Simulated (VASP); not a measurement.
Here is a VASP 6.6.1 calculation.

Contents of POSCAR:

```
BN
1.0
    0.0000000000      1.7370968217      1.7370968217
    1.7370968217      0.0000000000      1.7370968217
    1.7370968217      1.7370968217      0.0000000000
B N
1 1
Direct
    0.0000000000      0.0000000000      0.0000000000
    0.5000000000      0.5000000000      0.5000000000
```

The input INCAR.step1:

```
  PREC = Accurate
  ENCUT = 520
  EDIFF = 1E-5
  ISMEAR = 0
  SIGMA = 0.01
  LREAL = False
  LASPH = True
  NELM = 100
  ALGO = Normal
  ISIF = 2
  LWAVE = True
  LCHARG = False
  NBANDS = 11
  GGA = PE
```

File INCAR.step2:

```
  PREC = Accurate
  ENCUT = 520
  EDIFF = 1E-6
  ISMEAR = 0
  SIGMA = 0.01
  LREAL = False
  LASPH = True
  NELM = 100
  ALGO = Normal
  ISIF = 2
  LWAVE = False
  LCHARG = False
  GGA = PE
  LHFCALC = True
  HFSCREEN = 0.2079
  PRECFOCK = Normal
  NBANDS = 11
  ISTART = 1
```

Contents of KPOINTS:

```
regular mesh
0
Gamma
  8 8 8
```

Potentials or basis: VASP PAW PBE potentials, release 64 (B, N).

Command:

```sh
$ cat potpaw_PBE.64/B/POTCAR potpaw_PBE.64/N/POTCAR > POTCAR
$ cp INCAR.step1 INCAR
$ mpirun -np 1 vasp_std > vasp.out
$ cp INCAR.step2 INCAR
$ mpirun -np 1 vasp_std > vasp.out
```

Task: Predict the band gap on the k mesh.

Result: 2.45 eV (least direct gap 7.30 eV).

Task: What does it give for the pressure?

Result: -2.0 GPa.

Caveat: the cell differs from its parent crystal (strain -0.5%); the structure was generated, so it needn't be the stable form of BN; the PAW data sets were made with another functional, which shifts forces and pressure a little. A k mesh can miss the band edges.

Time and hardware: the HSE06 single point behind this (2 atoms in its input) took 9.8 min on one MPI rank of Intel Xeon Platinum 8259CL (Skylake/Cascade Lake). The host was shared with other jobs.
